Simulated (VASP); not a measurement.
# Ti (I4/mmm) in VASP: single point with PBE

Aim: the single point of Ti with PBE.

Program: VASP 6.6.1. These are calculated values, not measurements. Logs are shortened: lines on timing, memory, paths and dates and some standing lists are left out, and cuts for length are marked.

## (1) The cell of the first run

The typed cell holds 4 atoms: a = 2.907 Å, b = 5.037 Å, c = 5.037 Å, α = 109.49°, β = 90.02°, γ = 90.02°.

This isn't the form of Ti at room conditions, which is hcp.

## (2) Single point, PBE

The input, INCAR:

```
SYSTEM = Ti
PREC = Accurate
ENCUT = 550
EDIFF = 1E-6
ISMEAR = 0
SIGMA = 0.2
LREAL = .False.
LASPH = .True.
NELM = 300
ALGO = All
ISIF = 2
LWAVE = .False.
LCHARG = .False.
GGA = PE
NBANDS = 32
GGA_COMPAT = .False.
ISEARCH = 1
KPAR = 4
```

The input, KPOINTS:

```
regular mesh
0
Gamma
  8 6 6
  0 0 0
```

The input, POSCAR:

```
Ti
1.0
   -1.4540753205      1.4540753205      2.0553093517
   -1.4540753205     -4.3622259615      2.0553093517
    4.3622259615      1.4540753205      2.0553093517
Ti
4
Direct
    1.0000000000      0.7500000000      0.2500000000
    0.5000000000      0.2500000000      0.2500000000
    0.0000000000      0.2500000000      0.7500000000
    0.5000000000      0.7500000000      0.7500000000
```

Potentials or basis: VASP PAW PBE potentials, release 64 (Ti_sv).

The run is started by

```
$ cat potpaw_PBE.64/Ti_sv/POTCAR > POTCAR
$ mpirun -np 4 vasp_std > vasp.out
```

OUTCAR:

```text
SYSTEM = Ti
   PREC = Accurate
   ENCUT = 550
   EDIFF = 1E-6
   ISMEAR = 0
   LREAL = .False.
   LASPH = .True.
   NELM = 300
   ISIF = 2
   GGA = PE

 ion  position               nearest neighbor table
   1  0.000  0.750  0.250-   2 2.91   3 2.91   4 2.91   3 2.91   4 2.91   2 2.91   2 2.91   4 2.91
                             2 2.91   4 2.91
   2  0.500  0.250  0.250-   1 2.91   3 2.91   4 2.91   4 2.91   3 2.91   1 2.91   1 2.91   3 2.91
                             1 2.91   3 2.91
   3  0.000  0.250  0.750-   1 2.91   2 2.91   4 2.91   1 2.91   2 2.91   4 2.91   2 2.91   4 2.91
                             4 2.91   2 2.91
   4  0.500  0.750  0.750-   1 2.91   2 2.91   3 2.91   2 2.91   1 2.91   3 2.91   1 2.91   3 2.91
                             3 2.91   1 2.91

  LATTYP: Found a base centered monoclinic cell.
 ALAT       =     5.8147971956
 B/A-ratio  =     1.4145793704
 C/A-ratio  =     0.5000000000
 COS(beta)  =    -0.0005173975

  Lattice vectors:

 A1 = (  -1.4540753205,  -4.3622259615,   2.0553093517)
 A2 = (   4.3622259615,   1.4540753205,   2.0553093517)
 A3 = (  -1.4540753205,   1.4540753205,   2.0553093517)

Analysis of symmetry for initial positions (statically):
=====================================================================
 Subroutine PRICEL returns following result:

  LATTYP: Found a body centered tetragonal cell.
 ALAT       =     2.9081506410
 C/A-ratio  =     1.4134820409

  Lattice vectors:

 A1 = (   1.4540753205,   1.4540753205,   2.0553093517)
 A2 = (  -1.4540753205,  -1.4540753205,   2.0553093517)
 A3 = (   1.4540753205,  -1.4540753205,  -2.0553093517)

   4 primitive cells build up your supercell.

 Routine SETGRP: Setting up the symmetry group for a
 base centered monoclinic supercell.

 Subroutine GETGRP returns: Found  4 space group operations
 (whereof  4 operations were pure point group operations)
 out of a pool of  4 trial point group operations.

The static configuration has the point symmetry C_2h.

Analysis of symmetry for dynamics (positions and initial velocities):
=====================================================================
 Subroutine PRICEL returns following result:

  LATTYP: Found a body centered tetragonal cell.
 ALAT       =     2.9081506410
 C/A-ratio  =     1.4134820409

  Lattice vectors:

 A1 = (   1.4540753205,   1.4540753205,   2.0553093517)
 A2 = (  -1.4540753205,  -1.4540753205,   2.0553093517)
 A3 = (   1.4540753205,  -1.4540753205,  -2.0553093517)

   4 primitive cells build up your supercell.

 Routine SETGRP: Setting up the symmetry group for a
 base centered monoclinic supercell.

 Subroutine GETGRP returns: Found  4 space group operations
 (whereof  4 operations were pure point group operations)
 out of a pool of  4 trial point group operations.

The dynamic configuration has the point symmetry C_2h.

 Subroutine INISYM returns: Found  4 space group operations
 (whereof  4 operations are pure point group operations),
 and found     4 'primitive' translations

----------------------------------------------------------------------------------------

                                     Primitive cell

  volume of cell :      17.3825

  direct lattice vectors                    reciprocal lattice vectors
     1.454075320  1.454075321  2.055309352     0.343861142  0.000000000  0.243272381
    -1.454075321 -1.454075321  2.055309352     0.000000000 -0.343861142  0.243272381
     1.454075321 -1.454075321 -2.055309352     0.343861142 -0.343861142  0.000000000

  length of vectors
     2.907398598  2.907398598  2.907398598     0.421214834  0.421214834  0.486293090

  position of ions in fractional coordinates (direct lattice)
     0.500000000  0.500000000  0.000000000

  ion indices of the primitive-cell ions
   primitive index   ion index
                 1           1

----------------------------------------------------------------------------------------

 KPOINTS: regular mesh

Automatic generation of k-mesh.
 Grid dimensions read from file:
 generate k-points for:    8    6    6

 Generating k-lattice:

  Cartesian coordinates                     Fractional coordinates (reciprocal lattice)
    -0.021491321  0.021491321  0.030409048     0.125000000 -0.000000000 -0.000000000
     0.000000000 -0.028655095  0.020272698    -0.000000000  0.166666667 -0.000000000
     0.028655095  0.000000000  0.020272698    -0.000000000 -0.000000000  0.166666667

  Length of vectors
     0.042993767  0.035101236  0.035101236

  Shift w.r.t. Gamma in fractional coordinates (k-lattice)
     0.000000000  0.000000000  0.000000000

 Subroutine IBZKPT returns following result:
 ===========================================

 Found     89 irreducible k-points:

 Following reciprocal coordinates:
            Coordinates               Weight
  0.000000  0.000000  0.000000      1.000000
  0.125000 -0.000000 -0.000000      2.000000
  0.250000 -0.000000 -0.000000      2.000000
  0.375000 -0.000000 -0.000000      2.000000
  0.500000 -0.000000 -0.000000      1.000000
 -0.000000  0.166667 -0.000000      4.000000
[... 16 lines left out ...]
  0.125000  0.500000 -0.000000      4.000000
  0.250000  0.500000 -0.000000      4.000000
 [... further k-points ...]
   k-points           NKPTS =     89   k-points in BZ     NKDIM =     89   number of bands    NBANDS=     32
   number of dos      NEDOS =    301   number of ions     NIONS =      4
   total plane-waves  NPLWV =  38400
   dimension x,y,z NGX =    24 NGY =   40 NGZ =   40
   dimension x,y,z NGXF=    48 NGYF=   80 NGZF=   80
   ions per type =               4
   NGX,Y,Z   is equivalent  to a cutoff of  13.72, 13.20, 13.20 a.u.
   NGXF,Y,Z  is equivalent  to a cutoff of  27.45, 26.41, 26.41 a.u.
 SYSTEM =  Ti
   PREC   = accura    normal or accurate (medium, high low for compatibility)
   ISTART =      0    job   : 0-new  1-cont  2-samecut
   ICHARG =      2    charge: 1-file 2-atom 10-const
   ISPIN  =      1    spin polarized calculation?
   LNONCOLLINEAR =      F non collinear calculations
   LSORBIT =      F    spin-orbit coupling
   LASPH  =      T    aspherical Exc in radial PAW
   ENCUT  =  550.0 eV  40.42 Ry    6.36 a.u.   5.56  9.63  9.63*2*pi/ulx,y,z
   NELM   =    300;   NELMIN=  2; NELMDL= -5     # of ELM steps
   EDIFF  = 0.1E-05   stopping-criterion for ELM
   LREAL  =      F    real-space projection
   EDIFFG = 0.1E-04   stopping-criterion for IOM
   NSW    =      0    number of steps for IOM
   IBRION =     -1    ionic relax: 0-MD 1-quasi-New 2-CG
   NFREE  =      0    steps in history (QN), initial steepest desc. (CG)
   ISIF   =      2    stress and relaxation
   ISYM   =      2    0-nonsym 1-usesym 2-fastsym
   POTIM  = 0.5000    time-step for ionic-motion
   TEBEG  =    0.0;   TEEND  =   0.0 temperature during run
   PSTRESS=    0.0 pullay stress
   NELECT =      48.0000    total number of electrons
   NUPDOWN=      -1.0000    fix difference up-down
   EMIN   =  10.00;   EMAX   =-10.00  energy-range for DOS
   EFERMI =   0.00;   METHOD = LEGACY
   ISMEAR =     0;   SIGMA  =   0.20  broadening in eV -4-tet -1-fermi 0-gaus
   EFERMI_NEDOS =   21; number of points for ismear=-14 and -15
   IALGO  =     58    algorithm
   IMIX   =      4    mixing-type and parameters
     AMIX     =   0.40;   BMIX     =  1.00
     AMIX_MAG =   1.60;   BMIX_MAG =  1.00
  volume/ion in A,a.u.               =      17.38       117.30
  Fermi-wavevector in a.u.,A,eV,Ry     =   1.446877  2.734201 28.483154  2.093453
  Thomas-Fermi vector in A             =   2.564896
   LORBIT       =      0    0 simple, 1 ext, 2 COOP (PROOUT), +10 PAW based schemes
   GGA     = PE    functional components
   LHFCALC =     F    Hartree Fock is set to
   AEXX    =    0.0000 exact exchange contribution
   IVDW    =     0    specifies the selected vdW correction
   LEPSILON=     F    determine dielectric tensor
   LRPA    =     F    only Hartree local field effects (RPA)
 non-spin polarized calculation
 Gauss-broadening in eV      SIGMA  =   0.20
  energy-cutoff  :      550.00
  volume of cell :       69.53
 maximum number of plane-waves:      2056
 NGX is ok and might be reduce to    24

 number of electron      48.0000007 magnetization

 Free energy of the ion-electron system (eV)
  ---------------------------------------------------
  ext. energy  EPLUGINS =         0.00000000
  ---------------------------------------------------
  free energy    TOTEN  =       -31.17832171 eV

  energy without entropy =      -31.03877528  energy(sigma->0) =      -31.10854850

 E-fermi :   8.2158     XC(G=0): -11.4947

 val. band max:        8.2149372241   @ k =  -0.3750   0.3333   0.0000
 cond. band min:       8.2177037071   @ k =   0.2500   0.3333   0.3333
 fundamental gap:      0.0027664830
 Fermi energy:         8.2157564116

 k-point     1 :       0.0000    0.0000    0.0000
  band No.  band energies     occupation
      1     -48.4974      2.00000
      2     -48.3759      2.00000
      3     -48.3759      2.00000
      4     -48.3366      2.00000
      5     -25.0233      2.00000
      6     -25.0233      2.00000
[... 24 lines left out ...]
     31      10.7146      0.00000
     32      11.0447      0.00000

 k-point     2 :       0.1250   -0.0000   -0.0000
  band No.  band energies     occupation
      1     -48.4855      2.00000
      2     -48.3701      2.00000
      3     -48.3701      2.00000
      4     -48.3367      2.00000
      5     -24.9981      2.00000
      6     -24.9981      2.00000
[... 24 lines left out ...]
     31       9.9847      0.00000
     32      10.5658      0.00000
[... 733 lines left out ...]
     31      10.3017      0.00000
     32      10.3063      0.00000

 k-point    24 :       0.2500    0.5000   -0.0000
  band No.  band energies     occupation
      1     -48.4052      2.00000
      2     -48.4051      2.00000
      3     -48.3479      2.00000
      4     -48.3478      2.00000
      5     -24.8316      2.00000
      6     -24.8315      2.00000
[... 24 lines left out ...]
     31      10.2708      0.00000
     32      10.3012      0.00000

 [... further k-points ...]

------------------------ aborting loop because EDIFF is reached ----------------------------------------

  FORCE on cell =-STRESS in cart. coord.  units (eV):
  Direction    XX          YY          ZZ          XY          YZ          ZX
  --------------------------------------------------------------------------------------
  -------------------------------------------------------------------------------------
  Total       -0.0338671     -0.0338671     -0.0720735      0.0451626     -0.0325462      0.0325462
  in kB       -0.7803998     -0.7803998     -1.6607909      1.0406837     -0.7499633      0.7499629
  external PRESSURE =      -1.0738635 kB  Pullay stress =       0.0000000 kB

 VOLUME and BASIS-vectors are now :
 -----------------------------------------------------------------------------
  energy-cutoff  :      550.00
  volume of cell :       69.53
      direct lattice vectors                 reciprocal lattice vectors
    -1.454075321  1.454075321  2.055309352    -0.171930571  0.171930571  0.243272381
    -1.454075321 -4.362225962  2.055309352     0.000000000 -0.171930571  0.121636191
     4.362225962  1.454075321  2.055309352     0.171930571  0.000000000  0.121636191

 POSITION                                       TOTAL-FORCE (eV/Angst)
 -----------------------------------------------------------------------------------
      0.00000     -2.90815      2.05531         0.000000      0.000000      0.000000
      0.00000      0.00000      2.05531        -0.000000     -0.000000     -0.000000
      2.90815      0.00000      2.05531         0.000000     -0.000000      0.000000
      1.45408     -1.45408      4.11062        -0.000000      0.000000     -0.000000
 -----------------------------------------------------------------------------------
    total drift:                               -0.000000     -0.000000     -0.000000

  FREE ENERGIE OF THE ION-ELECTRON SYSTEM (eV)
  ---------------------------------------------------
  free  energy   TOTEN  =       -31.1783217127 eV

  energy  without entropy=      -31.0387792911  energy(sigma->0) =      -31.10855050
```

Wall time 1.7 min (4 MPI ranks of AMD EPYC 7R13 (Zen 3), shared host); peak memory 0.44 GiB.

What came out:

* Free energy: -31.1783 eV
* Pressure: -0.1 GPa
* Band gap on the k mesh: zero (bands 24 and 25 overlap by 1.24 eV)

Stress tensor (GPa, compression positive):
```
-0.08  0.10  0.07
 0.10 -0.08 -0.07
 0.07 -0.07 -0.17
```

Levels at points of the mesh, in eV from the Fermi level:
| k point | band 20 | band 21 | band 22 | band 23 | band 24 | band 25 | band 26 | band 27 | band 28 | band 29 |
| --- | --- | --- | --- | --- | --- | --- | --- | --- | --- | --- |
| (0.00, 0.00, 0.00) | -2.57 | -1.71 | 0.63 | 0.63 | 0.76 | 0.76 | 0.76 | 0.76 | 0.87 | 0.87 |
| (0.50, 0.00, 0.00) | -1.52 | -0.39 | -0.39 | -0.38 | -0.38 | -0.33 | -0.33 | -0.01 | -0.01 | 1.69 |
| (0.00, 0.50, 0.00) | -1.85 | -1.00 | -1.00 | 0.08 | 0.08 | 0.40 | 0.40 | 1.13 | 1.13 | 1.13 |
| (0.50, 0.50, 0.00) | -1.85 | -1.00 | -1.00 | -1.00 | -1.00 | 0.40 | 0.40 | 0.40 | 0.40 | 1.96 |
| (0.00, 0.50, 0.50) | -2.13 | -0.57 | -0.57 | -0.33 | -0.33 | -0.01 | -0.01 | 1.17 | 1.17 | 1.69 |
| (0.50, 0.50, 0.50) | -2.57 | -1.71 | -1.71 | 0.63 | 0.63 | 0.76 | 0.76 | 0.76 | 0.76 | 2.83 |
